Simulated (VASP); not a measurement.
# V2Te6Mo (R-3) in VASP: single point with PBE

Aim: the single point of V2Te6Mo with PBE.

Everything below comes from runs of VASP 6.6.1. Logs are shortened: lines on timing, memory, paths and dates and some standing lists are left out, and cuts for length are marked.

**1. The cell of the first run**

The structure is trigonal, space group R-3 (No. 148). The conventional cell has a = 6.182 Å, b = 6.182 Å, c = 23.319 Å, α = 90.00°, β = 90.00°, γ = 120.00°. V (site symmetry 3) has 6 Te at 2.71 Å and 3 Mo at 3.57 Å and 3 V at 3.57 Å within 3.6 Å. Te (site symmetry 1) has 2 V at 2.71 Å and 1 Mo at 2.75 Å and 6 Te at 3.54 to 3.63 Å within 3.7 Å. Mo (site symmetry -3) has 6 Te at 2.75 Å and 6 V at 3.57 Å within 3.6 Å.

**2. Single point, PBE, collinear spin, ferrimagnetic start**

Contents of INCAR:

```
SYSTEM = V2Te6Mo
ALGO     = Normal         ! electronic algorithm
EDIFF    = 1E-6           ! SCF threshold, eV
ENCUT    = 520            ! plane-wave cutoff, eV
GGA      = PE             ! functional
ISIF     = 2              ! what is computed and relaxed
ISMEAR   = 0              ! smearing method
ISPIN    = 2              ! spin polarisation
LASPH    = .TRUE.         ! aspherical terms in the spheres
LCHARG   = .FALSE.        ! write CHGCAR
LMAXMIX  = 4              ! l up to which the mixer works
LORBIT   = 11             ! projections on sites
LREAL    = .FALSE.        ! projectors in reciprocal space
LWAVE    = .FALSE.        ! write WAVECAR
MAGMOM   = 0.9 0.9 0 0 0 0 0 0 -0.77 ! initial moments
NBANDS   = 52             ! bands
NELM     = 150            ! most SCF steps
PREC     = Accurate       ! precision mode
SIGMA    = 0.1            ! smearing width, eV
```

Contents of KPOINTS:

```
k-points
0
G
  3 3 3
  0 0 0
```

Contents of POSCAR:

```
V2Te6Mo
1.0
    3.0911716000      1.7846888000      7.7731296000
   -3.0911716000      1.7846888000      7.7731296000
    0.0000000000     -3.5693775000      7.7731296000
V Te Mo
2 6 1
Direct
    0.6666710000      0.6666710000      0.6666710000
    0.3333290000      0.3333290000      0.3333290000
    0.0761200000      0.4153710000      0.7368300000
    0.7368300000      0.0761200000      0.4153710000
    0.4153710000      0.7368300000      0.0761200000
    0.2631700000      0.9238800000      0.5846290000
    0.9238800000      0.5846290000      0.2631700000
    0.5846290000      0.2631700000      0.9238800000
    0.0000000000      0.0000000000      0.0000000000
```

Potentials or basis: VASP PAW PBE potentials, release 64 (V_sv, Te, Mo_sv).

The run is started by

```
$ cat potpaw_PBE.64/V_sv/POTCAR potpaw_PBE.64/Te/POTCAR potpaw_PBE.64/Mo_sv/POTCAR > POTCAR
$ mpirun -np 1 vasp_std > vasp.out
```

OUTCAR:

```text
SYSTEM = V2Te6Mo
   EDIFF = 1E-6
   ENCUT = 520
   GGA = PE
   ISIF = 2
   ISMEAR = 0
   ISPIN = 2
   LASPH = .TRUE.
   LORBIT = 11
   LREAL = .FALSE.
   NELM = 150
   PREC = Accurate

 ion  position               nearest neighbor table
   1  0.667  0.667  0.667-   3 2.71   5 2.71   4 2.71   6 2.71   7 2.71   8 2.71
   2  0.333  0.333  0.333-   7 2.71   8 2.71   6 2.71   4 2.71   3 2.71   5 2.71
   3  0.076  0.415  0.737-   1 2.71   2 2.71   9 2.75   4 3.54   5 3.54   4 3.54   5 3.54   5 3.63
                             4 3.63
   4  0.737  0.076  0.415-   1 2.71   2 2.71   9 2.75   3 3.54   5 3.54   3 3.54   5 3.54   5 3.63
                             3 3.63
   5  0.415  0.737  0.076-   1 2.71   2 2.71   9 2.75   4 3.54   3 3.54   3 3.54   4 3.54   4 3.63
                             3 3.63
   6  0.263  0.924  0.585-   2 2.71   1 2.71   9 2.75   7 3.54   8 3.54   7 3.54   8 3.54   8 3.63
                             7 3.63
   7  0.924  0.585  0.263-   2 2.71   1 2.71   9 2.75   6 3.54   8 3.54   6 3.54   8 3.54   8 3.63
                             6 3.63
   8  0.585  0.263  0.924-   2 2.71   1 2.71   9 2.75   6 3.54   7 3.54   7 3.54   6 3.54   6 3.63
                             7 3.63
   9  0.000  0.000  0.000-   5 2.75   8 2.75   6 2.75   4 2.75   7 2.75   3 2.75

  LATTYP: Found a trigonal (rhomboedric) cell.
 ALAT       =     8.5534788099
 COS(alpha) =     0.7387894809

  Lattice vectors:

 A1 = (   3.0911716000,   1.7846888000,   7.7731296000)
 A2 = (  -3.0911716000,   1.7846888000,   7.7731296000)
 A3 = (   0.0000000000,  -3.5693775000,   7.7731296000)

Analysis of symmetry for initial positions (statically):
=====================================================================
 Subroutine PRICEL returns:
 Original cell was already a primitive cell.

 Routine SETGRP: Setting up the symmetry group for a
 trigonal (rhombohedral) supercell.

 Subroutine GETGRP returns: Found  6 space group operations
 (whereof  6 operations were pure point group operations)
 out of a pool of 12 trial point group operations.

The static configuration has the point symmetry S_6 .

Analysis of symmetry for dynamics (positions and initial velocities):
=====================================================================
 Subroutine PRICEL returns:
 Original cell was already a primitive cell.

 Routine SETGRP: Setting up the symmetry group for a
 trigonal (rhombohedral) supercell.

 Subroutine GETGRP returns: Found  6 space group operations
 (whereof  6 operations were pure point group operations)
 out of a pool of 12 trial point group operations.

The dynamic configuration has the point symmetry S_6 .

Analysis of structural, dynamic, and magnetic symmetry:
=====================================================================
 Subroutine PRICEL returns:
 Original cell was already a primitive cell.

 Routine SETGRP: Setting up the symmetry group for a
 trigonal (rhombohedral) supercell.

 Subroutine GETGRP returns: Found  6 space group operations
 (whereof  6 operations were pure point group operations)
 out of a pool of 12 trial point group operations.

The overall configuration has the point symmetry S_6 .

 Subroutine INISYM returns: Found  6 space group operations
 (whereof  6 operations are pure point group operations),
 and found     1 'primitive' translations

----------------------------------------------------------------------------------------

                                     Primitive cell

  volume of cell :     257.2958

  direct lattice vectors                    reciprocal lattice vectors
     3.091171600  1.784688800  7.773129600     0.161750968  0.093386965  0.042882770
    -3.091171600  1.784688800  7.773129600    -0.161750968  0.093386965  0.042882770
     0.000000000 -3.569377500  7.773129600     0.000000000 -0.186773929  0.042882771

  length of vectors
     8.553478810  8.553478810  8.553478796     0.191633590  0.191633590  0.191633590

  position of ions in fractional coordinates (direct lattice)
     0.666671000  0.666671000  0.666671000
     0.333329000  0.333329000  0.333329000
     0.076120000  0.415371000  0.736830000
     0.736830000  0.076120000  0.415371000
     0.415371000  0.736830000  0.076120000
     0.263170000  0.923880000  0.584629000
     0.923880000  0.584629000  0.263170000
     0.584629000  0.263170000  0.923880000
[... 58 lines left out ...]
   ISTART =      0    job   : 0-new  1-cont  2-samecut
   ICHARG =      2    charge: 1-file 2-atom 10-const
   ISPIN  =      2    spin polarized calculation?
   LNONCOLLINEAR =      F non collinear calculations
   LSORBIT =      F    spin-orbit coupling
   LASPH  =      T    aspherical Exc in radial PAW
   ENCUT  =  520.0 eV  38.22 Ry    6.18 a.u.  15.90 15.90 15.90*2*pi/ulx,y,z
   NELM   =    150;   NELMIN=  2; NELMDL= -5     # of ELM steps
   EDIFF  = 0.1E-05   stopping-criterion for ELM
   LREAL  =      F    real-space projection
   EDIFFG = 0.1E-04   stopping-criterion for IOM
   NSW    =      0    number of steps for IOM
   IBRION =     -1    ionic relax: 0-MD 1-quasi-New 2-CG
   NFREE  =      0    steps in history (QN), initial steepest desc. (CG)
   ISIF   =      2    stress and relaxation
   ISYM   =      2    0-nonsym 1-usesym 2-fastsym
   POTIM  = 0.5000    time-step for ionic-motion
   TEBEG  =    0.0;   TEEND  =   0.0 temperature during run
   PSTRESS=    0.0 pullay stress
   NELECT =      76.0000    total number of electrons
   NUPDOWN=      -1.0000    fix difference up-down
   EMIN   =  10.00;   EMAX   =-10.00  energy-range for DOS
   EFERMI =   0.00;   METHOD = LEGACY
   ISMEAR =     0;   SIGMA  =   0.10  broadening in eV -4-tet -1-fermi 0-gaus
   EFERMI_NEDOS =   21; number of points for ismear=-14 and -15
   IALGO  =     38    algorithm
   IMIX   =      4    mixing-type and parameters
     AMIX     =   0.40;   BMIX     =  1.00
     AMIX_MAG =   1.60;   BMIX_MAG =  1.00
  volume/ion in A,a.u.               =      28.59       192.92
  Fermi-wavevector in a.u.,A,eV,Ry     =   1.090273  2.060317 16.173169  1.188694
  Thomas-Fermi vector in A             =   2.226494
   LORBIT       =     11    0 simple, 1 ext, 2 COOP (PROOUT), +10 PAW based schemes
   GGA     = PE    functional components
   LHFCALC =     F    Hartree Fock is set to
   AEXX    =    0.0000 exact exchange contribution
   IVDW    =     0    specifies the selected vdW correction
   LEPSILON=     F    determine dielectric tensor
   LRPA    =     F    only Hartree local field effects (RPA)
 spin polarized calculation
 Gauss-broadening in eV      SIGMA  =   0.10
  energy-cutoff  :      520.00
  volume of cell :      257.30
 maximum number of plane-waves:      6934
   NGX = 31   NGY = 31   NGZ = 31

 number of electron      76.0000001 magnetization      -0.0060783

 number of electron      76.0000001 magnetization       0.0000843

 Free energy of the ion-electron system (eV)
  ---------------------------------------------------
  ext. energy  EPLUGINS =         0.00000000
  ---------------------------------------------------
  free energy    TOTEN  =       -49.99480537 eV

  energy without entropy =      -49.97216251  energy(sigma->0) =      -49.98348394

 E-fermi :   6.1554     XC(G=0):  -9.4037

 val. band max:        6.1148243205   @ k =   0.3333   0.3333   0.0000
 cond. band min:       6.3831972392   @ k =  -0.3333   0.3333   0.3333
 fundamental gap:      0.2683729187
 Fermi energy:         6.1553707250

 spin component 1

 k-point     1 :       0.0000    0.0000    0.0000
  band No.  band energies     occupation
      1     -58.3618      1.00000
      2     -58.3595      1.00000
      3     -54.8414      1.00000
      4     -32.2860      1.00000
      5     -32.2860      1.00000
      6     -32.2678      1.00000
[... 307 lines left out ...]
     49       8.6136      0.00000
     50       8.9634      0.00000
 Fermi energy:         6.1553707250

 spin component 2

 k-point     1 :       0.0000    0.0000    0.0000
  band No.  band energies     occupation
      1     -58.3621      1.00000
      2     -58.3598      1.00000
      3     -54.8410      1.00000
      4     -32.2863      1.00000
      5     -32.2863      1.00000
      6     -32.2681      1.00000
[... 307 lines left out ...]
     49       8.6135      0.00000
     50       8.9634      0.00000
 [bands above 50 left out]

------------------------ aborting loop because EDIFF is reached ----------------------------------------

  FORCE on cell =-STRESS in cart. coord.  units (eV):
  Direction    XX          YY          ZZ          XY          YZ          ZX
  --------------------------------------------------------------------------------------
  -------------------------------------------------------------------------------------
  Total       -1.3660519     -1.3660519     -0.2731931     -0.0000000     -0.0000000      0.0000000
  in kB       -8.5063844     -8.5063845     -1.7011694     -0.0000001     -0.0000000      0.0000000
  external PRESSURE =      -6.2379794 kB  Pullay stress =       0.0000000 kB

 VOLUME and BASIS-vectors are now :
 -----------------------------------------------------------------------------
  energy-cutoff  :      520.00
  volume of cell :      257.30
      direct lattice vectors                 reciprocal lattice vectors
     3.091171600  1.784688800  7.773129600     0.161750968  0.093386965  0.042882770
    -3.091171600  1.784688800  7.773129600    -0.161750968  0.093386965  0.042882770
     0.000000000 -3.569377500  7.773129600     0.000000000 -0.186773929  0.042882771

 POSITION                                       TOTAL-FORCE (eV/Angst)
 -----------------------------------------------------------------------------------
      0.00000      0.00000     15.54636         0.000000      0.000000      0.000281
      0.00000      0.00000      7.77303         0.000000     -0.000000     -0.000281
     -1.04868     -1.75287      9.54790        -0.020144      0.035033     -0.036844
      2.04237     -0.03175      9.54790        -0.020268     -0.034961     -0.036844
     -0.99368      1.78462      9.54790         0.040411     -0.000072     -0.036844
     -2.04237      0.03175     13.77149         0.020268      0.034961      0.036844
      1.04868      1.75287     13.77149         0.020144     -0.035033      0.036844
      0.99368     -1.78462     13.77149        -0.040411      0.000072      0.036844
      0.00000      0.00000      0.00000         0.000000     -0.000000     -0.000000
 -----------------------------------------------------------------------------------
    total drift:                                0.000000      0.000000     -0.000000

  FREE ENERGIE OF THE ION-ELECTRON SYSTEM (eV)
  ---------------------------------------------------
  free  energy   TOTEN  =       -49.9948053670 eV

  energy  without entropy=      -49.9721625057  energy(sigma->0) =      -49.98348394

 total charge

# of ion       s       p       d       tot
------------------------------------------
    1        2.219   6.165   3.044  11.428
    2        2.219   6.165   3.044  11.428
    3        1.389   1.956   0.053   3.397
    4        1.389   1.956   0.053   3.397
    5        1.389   1.956   0.053   3.397
    6        1.389   1.956   0.053   3.397
    7        1.389   1.956   0.053   3.397
    8        1.389   1.956   0.053   3.397
    9        2.256   6.139   3.921  12.317
--------------------------------------------------
tot         15.025  30.207  10.325  55.557

 magnetization (x)

# of ion       s       p       d       tot
------------------------------------------
    1       -0.000  -0.000  -0.000  -0.000
    2       -0.000  -0.000  -0.000  -0.000
    3        0.000   0.000   0.000   0.000
    4        0.000   0.000   0.000   0.000
    5        0.000   0.000   0.000   0.000
    6        0.000   0.000   0.000   0.000
    7        0.000   0.000   0.000   0.000
    8        0.000   0.000   0.000   0.000
    9        0.000   0.000   0.000   0.001
--------------------------------------------------
tot          0.000   0.000  -0.000  -0.000
```

Run time: 9.5 min. Hardware: 1 thread of Intel Xeon Platinum 8259CL at 2.50GHz (Skylake/Cascade Lake), shared host; peak memory 0.85 GiB.

What came out:

```yaml
Free_energy: -49.9948 eV
Pressure: -0.6 GPa
Largest_force: 0.055 eV/Å
Band_gap_on_the_k_mesh: zero (filled and empty bands overlap)
Net_moment: 0.00 μB per cell
Valence_electrons_inside_the_program's_atomic_spheres: V 11.43; Te 3.40; Mo 12.32
```

Forces in eV/Å, atoms in the order of the input:
```
V    0.000  0.000  0.000
V    0.000  0.000  0.000
Te  -0.020  0.035 -0.037
Te  -0.020 -0.035 -0.037
Te   0.040  0.000 -0.037
Te   0.020  0.035  0.037
Te   0.020 -0.035  0.037
Te  -0.040  0.000  0.037
Mo   0.000  0.000  0.000
```

Stress tensor (GPa, compression positive):
```
-0.85  0.00  0.00
 0.00 -0.85  0.00
 0.00  0.00 -0.17
```

Caveat: the k points lie up to 0.40 Å⁻¹ apart, too coarse for converged energies and pressures of a metal; the moments typed at the start vanished in this run; spin-orbit coupling is left out, which moves the levels of the heavy elements.

The gap in the log of VASP goes by the Fermi energy; the results here count the filled bands.